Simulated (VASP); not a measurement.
# FeBiOs3 (R3c) in VASP: further runs

Runs on FeBiOs3. Level: PBE. Tasks: single point.

Everything below comes from runs of VASP 6.6.1. Logs are shortened: lines on timing, memory, paths and dates and some standing lists are left out, and cuts for length are marked.

## 1. The cell of the first run

The structure is trigonal, space group R3c (No. 161). Conventional cell: a = 6.152 Å, b = 6.152 Å, c = 15.268 Å, α = 90.00°, β = 90.00°, γ = 120.00°. Within 4.0 Å of Bi (site symmetry 3) lie 12 Os at 2.55 to 3.75 Å and 7 Fe at 3.38 to 3.94 Å. Within 2.8 Å of Fe (site symmetry 3) lie 6 Os at 2.14 to 2.33 Å. Os (site symmetry 1) has 2 Fe at 2.14 to 2.33 Å and 2 Bi at 2.55 to 2.78 Å within 2.8 Å.

## 2. Single point, PBE

Contents of INCAR:

```
SYSTEM = FeBiOs3
  PREC = Accurate
  ENCUT = 600
  EDIFF = 1E-6
  ISMEAR = -1
  SIGMA = 0.0618
  LREAL = .FALSE.
  LASPH = .TRUE.
  NELM = 120
  ALGO = Normal
  ISIF = 2
  LWAVE = .FALSE.
  LCHARG = .TRUE.
  GGA = PE
  LELF = .TRUE.
  LVHAR = .TRUE.
  NBANDS = 90
  GGA_COMPAT = .FALSE.
```

Contents of KPOINTS:

```
Automatic mesh
0
G
  4 4 4
  0 0 0
```

Contents of POSCAR:

```
FeBiOs3
1.0
    3.0760880000      5.3279360000      0.0000000000
   -3.0760880000      5.3279360000      0.0000000000
    0.0000000000     -3.5519580000      5.0893740000
Bi Fe Os
2 2 6
Direct
    0.0000000000      0.0000000000      0.0000000000
    0.5000000000      0.5000000000      0.5000000000
    0.2212000000      0.2212000000      0.6636000000
    0.7212000000      0.7212000000      0.1636000000
    0.3973000000      0.5233000000      0.8629000000
    0.9423000000      0.3973000000      0.8629000000
    0.5233000000      0.9423000000      0.8629000000
    0.4423000000      0.0233000000      0.3629000000
    0.0233000000      0.8973000000      0.3629000000
    0.8973000000      0.4423000000      0.3629000000
```

Potentials or basis: VASP PAW PBE potentials, release 64 (Bi_d, Fe_sv, Os_sv_GW).

Launch:

```
$ cat potpaw_PBE.64/Bi_d/POTCAR potpaw_PBE.64/Fe_sv/POTCAR potpaw_PBE.64/Os_sv_GW/POTCAR > POTCAR
$ mpirun -np 1 vasp_std > vasp.out
```

OUTCAR:

```text
SYSTEM = FeBiOs3
   PREC = Accurate
   ENCUT = 600
   EDIFF = 1E-6
   ISMEAR = -1
   LREAL = .FALSE.
   LASPH = .TRUE.
   NELM = 120
   ISIF = 2
   GGA = PE

 ion  position               nearest neighbor table
   1  0.000  0.000  0.000-   9 2.55   8 2.55  10 2.55   7 2.78   6 2.78   5 2.78   6 3.53   7 3.53
                             5 3.53
   2  0.500  0.500  0.500-   5 2.55   7 2.55   6 2.55   8 2.78  10 2.78   9 2.78  10 3.53   8 3.53
                             9 3.53
   3  0.221  0.221  0.664-   5 2.14   6 2.14   7 2.14   9 2.33   8 2.33  10 2.33
   4  0.721  0.721  0.164-   9 2.14  10 2.14   8 2.14   5 2.33   7 2.33   6 2.33
   5  0.397  0.523  0.863-   3 2.14   4 2.33   2 2.55   1 2.78   7 3.04   6 3.04   8 3.12   8 3.12
                            10 3.14  10 3.14   6 3.26   7 3.26   1 3.53
   6  0.942  0.397  0.863-   3 2.14   4 2.33   2 2.55   1 2.78   5 3.04   7 3.04  10 3.12  10 3.12
                             9 3.14   9 3.14   5 3.26   7 3.26   1 3.53
   7  0.523  0.942  0.863-   3 2.14   4 2.33   2 2.55   1 2.78   5 3.04   6 3.04   9 3.12   9 3.12
                             8 3.14   8 3.14   5 3.26   6 3.26   1 3.53
   8  0.442  0.023  0.363-   4 2.14   3 2.33   1 2.55   2 2.78   9 3.04  10 3.04   5 3.12   5 3.12
                             7 3.14   7 3.14   9 3.26  10 3.26   2 3.53
   9  0.023  0.897  0.363-   4 2.14   3 2.33   1 2.55   2 2.78   8 3.04  10 3.04   7 3.12   7 3.12
                             6 3.14   6 3.14  10 3.26   8 3.26   2 3.53
  10  0.897  0.442  0.363-   4 2.14   3 2.33   1 2.55   2 2.78   9 3.04   8 3.04   6 3.12   6 3.12
                             5 3.14   5 3.14   9 3.26   8 3.26   2 3.53

  LATTYP: Found a trigonal (rhomboedric) cell.
 ALAT       =     6.2062986515
 COS(alpha) =     0.5086825761

  Lattice vectors:

 A1 = (   3.0760880000,   1.7759780000,   5.0893740000)
 A2 = (  -3.0760880000,   1.7759780000,   5.0893740000)
 A3 = (   0.0000000000,  -3.5519580000,   5.0893740000)

Analysis of symmetry for initial positions (statically):
=====================================================================
 Subroutine PRICEL returns:
 Original cell was already a primitive cell.

 Routine SETGRP: Setting up the symmetry group for a
 trigonal (rhombohedral) supercell.

 Subroutine GETGRP returns: Found  6 space group operations
 (whereof  3 operations were pure point group operations)
 out of a pool of 12 trial point group operations.

The static configuration has the point symmetry C_3 .
 The point group associated with its full space group is C_3v.

Analysis of symmetry for dynamics (positions and initial velocities):
=====================================================================
 Subroutine PRICEL returns:
 Original cell was already a primitive cell.

 Routine SETGRP: Setting up the symmetry group for a
 trigonal (rhombohedral) supercell.

 Subroutine GETGRP returns: Found  6 space group operations
 (whereof  3 operations were pure point group operations)
 out of a pool of 12 trial point group operations.

The dynamic configuration has the point symmetry C_3 .
 The point group associated with its full space group is C_3v.

 Subroutine INISYM returns: Found  6 space group operations
 (whereof  3 operations are pure point group operations),
 and found     1 'primitive' translations

----------------------------------------------------------------------------------------

                                     Primitive cell

  volume of cell :     166.8215

  direct lattice vectors                    reciprocal lattice vectors
     3.076088000  5.327936000  0.000000000     0.162544114  0.093844971  0.065495952
    -3.076088000  5.327936000  0.000000000    -0.162544114  0.093844971  0.065495952
     0.000000000 -3.551958000  5.089374000     0.000000000  0.000000000  0.196487820

  length of vectors
     6.152171926  6.152171926  6.206297878     0.198789304  0.198789304  0.196487820

  position of ions in fractional coordinates (direct lattice)
     0.000000000  0.000000000  0.000000000
     0.500000000  0.500000000  0.500000000
     0.221200000  0.221200000  0.663600000
     0.721200000  0.721200000  0.163600000
     0.397300000  0.523300000  0.862900000
     0.942300000  0.397300000  0.862900000
     0.523300000  0.942300000  0.862900000
     0.442300000  0.023300000  0.362900000
     0.023300000  0.897300000  0.362900000
     0.897300000  0.442300000  0.362900000

  ion indices of the primitive-cell ions
   primitive index   ion index
                 1           1
                 2           2
                 3           3
                 4           4
                 5           5
                 6           6
                 7           7
                 8           8
                 9           9
                10          10

----------------------------------------------------------------------------------------

 KPOINTS: Automatic mesh

Automatic generation of k-mesh.
 Grid dimensions read from file:
 generate k-points for:    4    4    4

 Generating k-lattice:

  Cartesian coordinates                     Fractional coordinates (reciprocal lattice)
     0.040636029  0.023461243  0.016373988     0.250000000  0.000000000  0.000000000
    -0.040636029  0.023461243  0.016373988     0.000000000  0.250000000  0.000000000
     0.000000000  0.000000000  0.049121955     0.000000000  0.000000000  0.250000000

  Length of vectors
     0.049697326  0.049697326  0.049121955

  Shift w.r.t. Gamma in fractional coordinates (k-lattice)
     0.000000000  0.000000000  0.000000000

 Subroutine IBZKPT returns following result:
 ===========================================

 Found     13 irreducible k-points:

 Following reciprocal coordinates:
            Coordinates               Weight
  0.000000  0.000000  0.000000      1.000000
  0.250000 -0.000000 -0.000000      6.000000
  0.500000 -0.000000 -0.000000      3.000000
  0.250000  0.250000  0.000000      6.000000
  0.500000  0.250000  0.000000     12.000000
 -0.250000  0.250000  0.000000      6.000000
  0.500000  0.500000  0.000000      3.000000
  0.000000  0.000000  0.250000      2.000000
  0.250000 -0.000000  0.250000      6.000000
  0.500000 -0.000000  0.250000      6.000000
  0.250000  0.250000  0.250000      6.000000
  0.500000  0.250000  0.250000      6.000000
  0.000000  0.000000  0.500000      1.000000
   k-points           NKPTS =     13   k-points in BZ     NKDIM =     13   number of bands    NBANDS=     90
   number of dos      NEDOS =    301   number of ions     NIONS =     10
   total plane-waves  NPLWV = 125000
   dimension x,y,z NGX =    50 NGY =   50 NGZ =   50
   dimension x,y,z NGXF=   100 NGYF=  100 NGZF=  100
   ions per type =               2   2   6
   NGX,Y,Z   is equivalent  to a cutoff of  13.51, 13.51, 13.39 a.u.
   NGXF,Y,Z  is equivalent  to a cutoff of  27.02, 27.02, 26.79 a.u.
 SYSTEM =  FeBiOs3
   PREC   = accura    normal or accurate (medium, high low for compatibility)
   ISTART =      0    job   : 0-new  1-cont  2-samecut
   ICHARG =      2    charge: 1-file 2-atom 10-const
   ISPIN  =      1    spin polarized calculation?
   LNONCOLLINEAR =      F non collinear calculations
   LSORBIT =      F    spin-orbit coupling
   LASPH  =      T    aspherical Exc in radial PAW
   ENCUT  =  600.0 eV  44.10 Ry    6.64 a.u.  12.29 12.29 12.40*2*pi/ulx,y,z
   NELM   =    120;   NELMIN=  2; NELMDL= -5     # of ELM steps
   EDIFF  = 0.1E-05   stopping-criterion for ELM
   LREAL  =      F    real-space projection
[... 7 lines left out ...]
   TEBEG  =    0.0;   TEEND  =   0.0 temperature during run
   PSTRESS=    0.0 pullay stress
   NELECT =     158.0000    total number of electrons
   NUPDOWN=      -1.0000    fix difference up-down
   EMIN   =  10.00;   EMAX   =-10.00  energy-range for DOS
   EFERMI =   0.00;   METHOD = LEGACY
   ISMEAR =    -1;   SIGMA  =   0.06  broadening in eV -4-tet -1-fermi 0-gaus
   EFERMI_NEDOS =   21; number of points for ismear=-14 and -15
   IALGO  =     38    algorithm
   IMIX   =      4    mixing-type and parameters
     AMIX     =   0.40;   BMIX     =  1.00
     AMIX_MAG =   1.60;   BMIX_MAG =  1.00
  volume/ion in A,a.u.               =      16.68       112.58
  Fermi-wavevector in a.u.,A,eV,Ry     =   1.607718  3.038146 35.167748  2.584757
  Thomas-Fermi vector in A             =   2.703702
   LORBIT       =      0    0 simple, 1 ext, 2 COOP (PROOUT), +10 PAW based schemes
   GGA     = PE    functional components
   LHFCALC =     F    Hartree Fock is set to
   AEXX    =    0.0000 exact exchange contribution
   IVDW    =     0    specifies the selected vdW correction
   LEPSILON=     F    determine dielectric tensor
   LRPA    =     F    only Hartree local field effects (RPA)
 non-spin polarized calculation
  energy-cutoff  :      600.00
  volume of cell :      166.82
 maximum number of plane-waves:      5613
 NGX is ok and might be reduce to    50
   NGX = 25   NGY = 25   NGZ = 25

 number of electron     157.9999983 magnetization

 Free energy of the ion-electron system (eV)
  ---------------------------------------------------
  ext. energy  EPLUGINS =         0.00000000
  ---------------------------------------------------
  free energy    TOTEN  =       -80.06727853 eV

  energy without entropy =      -79.93037971  energy(sigma->0) =      -79.99882912

 E-fermi :  11.4303     XC(G=0): -12.9327

 val. band max:       11.3571735356   @ k =  -0.2500   0.2500   0.0000
 cond. band min:      11.4470480237   @ k =   0.0000   0.0000   0.5000
 fundamental gap:      0.0898744881
 Fermi energy:        11.4303184885

 k-point     1 :       0.0000    0.0000    0.0000
  band No.  band energies     occupation
      1     -76.4820      2.00000
      2     -76.4676      2.00000
      3     -74.6831      2.00000
      4     -74.6831      2.00000
      5     -74.6792      2.00000
      6     -74.6783      2.00000
[... 82 lines left out ...]
     89      12.5473      0.00000
     90      12.7105      0.00000

 k-point     2 :       0.2500   -0.0000   -0.0000
  band No.  band energies     occupation
      1     -76.4799      2.00000
      2     -76.4697      2.00000
      3     -74.6845      2.00000
      4     -74.6823      2.00000
      5     -74.6805      2.00000
      6     -74.6789      2.00000
[... 1012 lines left out ...]
     89      13.6062      0.00000
     90      13.6263      0.00000

 k-point    13 :       0.0000    0.0000    0.5000
  band No.  band energies     occupation
      1     -76.4748      2.00000
      2     -76.4748      2.00000
      3     -74.6806      2.00000
      4     -74.6806      2.00000
      5     -74.6806      2.00000
      6     -74.6806      2.00000
[... 82 lines left out ...]
     89      13.0638      0.00000
     90      13.0644      0.00000

------------------------ aborting loop because EDIFF is reached ----------------------------------------

  FORCE on cell =-STRESS in cart. coord.  units (eV):
  Direction    XX          YY          ZZ          XY          YZ          ZX
  --------------------------------------------------------------------------------------
  -------------------------------------------------------------------------------------
  Total       29.5581723     29.5581201     30.7532559      0.0000000     -0.0000040      0.0000000
  in kB      283.8808137    283.8803124    295.3585636      0.0000000     -0.0000387      0.0000000
  external PRESSURE =     287.7065632 kB  Pullay stress =       0.0000000 kB

 VOLUME and BASIS-vectors are now :
 -----------------------------------------------------------------------------
  energy-cutoff  :      600.00
  volume of cell :      166.82
      direct lattice vectors                 reciprocal lattice vectors
     3.076088000  5.327936000  0.000000000     0.162544114  0.093844971  0.065495952
    -3.076088000  5.327936000  0.000000000    -0.162544114  0.093844971  0.065495952
     0.000000000 -3.551958000  5.089374000     0.000000000  0.000000000  0.196487820

 POSITION                                       TOTAL-FORCE (eV/Angst)
 -----------------------------------------------------------------------------------
      0.00000      0.00000      0.00000         0.000000      0.000001     -5.757665
      0.00000      3.55196      2.54469         0.000000      0.000001     -5.757665
      0.00000     -0.00000      3.37731         0.000000     -0.000000      0.471980
      0.00000      7.10391      0.83262         0.000000     -0.000000      0.471980
     -0.38759      1.83991      4.39162        -0.634886      0.290554      1.761895
      1.67647      4.07232      4.39162         0.065816     -0.695104      1.761895
     -1.28888      4.74364      4.39162         0.569070      0.404550      1.761895
      1.28888      1.19168      1.84693        -0.569070      0.404550      1.761895
     -2.68850      3.61589      1.84693         0.634886      0.290554      1.761895
      1.39962      5.84830      1.84693        -0.065816     -0.695104      1.761895
 -----------------------------------------------------------------------------------
    total drift:                                0.000000     -0.000201     -0.002192

  FREE ENERGIE OF THE ION-ELECTRON SYSTEM (eV)
  ---------------------------------------------------
  free  energy   TOTEN  =       -80.0672785275 eV

  energy  without entropy=      -79.9303797058  energy(sigma->0) =      -79.99882912
```

Run time: 11 min. Hardware: 1 thread of Intel Xeon Platinum 8259CL at 2.50GHz (Skylake/Cascade Lake), shared host; peak memory 0.47 GiB.

What came out:

```yaml
Free_energy: -80.0673 eV
Pressure: 28.8 GPa
Largest_force: 5.758 eV/Å
Band_gap_on_the_k_mesh: zero (bands 79 and 80 overlap by 0.24 eV)
```

Forces in eV/Å, atoms in the order of the input:
```
Bi   0.000  0.000 -5.758
Bi   0.000  0.000 -5.758
Fe   0.000  0.000  0.472
Fe   0.000  0.000  0.472
Os  -0.635  0.291  1.762
Os   0.066 -0.695  1.762
Os   0.569  0.405  1.762
Os  -0.569  0.405  1.762
Os   0.635  0.291  1.762
Os  -0.066 -0.695  1.762
```

Stress tensor (GPa, compression positive):
```
28.39  0.00  0.00
 0.00 28.39  0.00
 0.00  0.00 29.54
```

Caveat: the cell stands under pressure; spin-orbit coupling is left out, which moves the levels of the heavy elements; the run has no spin polarisation; forces of over 1 eV/Å act on the atoms, so gaps and moduli don't describe the material at rest.

## 3. Single point, PBE

Contents of INCAR:

```
PREC = Accurate ; ENCUT = 600
EDIFF = 1E-6 ; ISMEAR = -1
SIGMA = 0.001 ; LREAL = F
LASPH = T ; NELM = 120
ALGO = Normal ; ISIF = 2
LWAVE = F ; LCHARG = F
GGA = PE ; NBANDS = 90
GGA_COMPAT = F
```

Contents of KPOINTS:

```
regular mesh
0
Gamma
  4 4 4
```

POSCAR is that of step 2.

Potentials or basis: VASP PAW PBE potentials, release 64 (Bi_d, Fe_sv, Os_sv_GW).

Launch:

```
$ cat potpaw_PBE.64/Bi_d/POTCAR potpaw_PBE.64/Fe_sv/POTCAR potpaw_PBE.64/Os_sv_GW/POTCAR > POTCAR
$ mpirun -np 1 vasp_std > vasp.out
```

It took 7.8 min on 1 thread of Intel Xeon 6975P-C (Granite Rapids), shared host; peak memory 0.47 GiB.

Results (log left out):

```
Free energy            : -80.0023 eV
Pressure               : 28.5 GPa
Largest force          : 5.790 eV/Å
Band gap on the k mesh : zero (bands 79 and 80 overlap by 0.24 eV)
```

Forces on the atoms (eV/Å):
```
Bi   0.000  0.000 -5.790
Bi   0.000  0.000 -5.790
Fe   0.000  0.000  0.472
Fe   0.000  0.000  0.472
Os  -0.632  0.241  1.773
Os   0.107 -0.668  1.773
Os   0.525  0.427  1.773
Os  -0.525  0.427  1.773
Os   0.632  0.241  1.773
Os  -0.107 -0.668  1.773
```

Stress tensor (GPa, compression positive):
```
28.25  0.00  0.00
 0.00 28.25  0.00
 0.00  0.00 29.06
```

Levels at points of the mesh, in eV from the Fermi level:
```csv
k point,band 77,band 78,band 79,band 80,band 81,band 82
"(0.00, 0.00, 0.00)",-0.37,-0.37,0.05,0.12,0.21,0.33
"(0.50, 0.00, 0.00)",-0.40,-0.40,0.01,0.01,0.33,0.33
"(0.50, 0.50, 0.00)",-0.79,-0.50,-0.43,0.19,0.22,0.25
"(0.00, 0.00, 0.50)",-0.27,-0.27,-0.04,-0.04,0.23,0.23
```

Caveat: the cell stands under pressure; spin-orbit coupling is left out, which moves the levels of the heavy elements; the run has no spin polarisation; forces of over 1 eV/Å act on the atoms, so gaps and moduli don't describe the material at rest. Spin polarisation is off, so any magnetic state and its effect on volume and gap are missing.
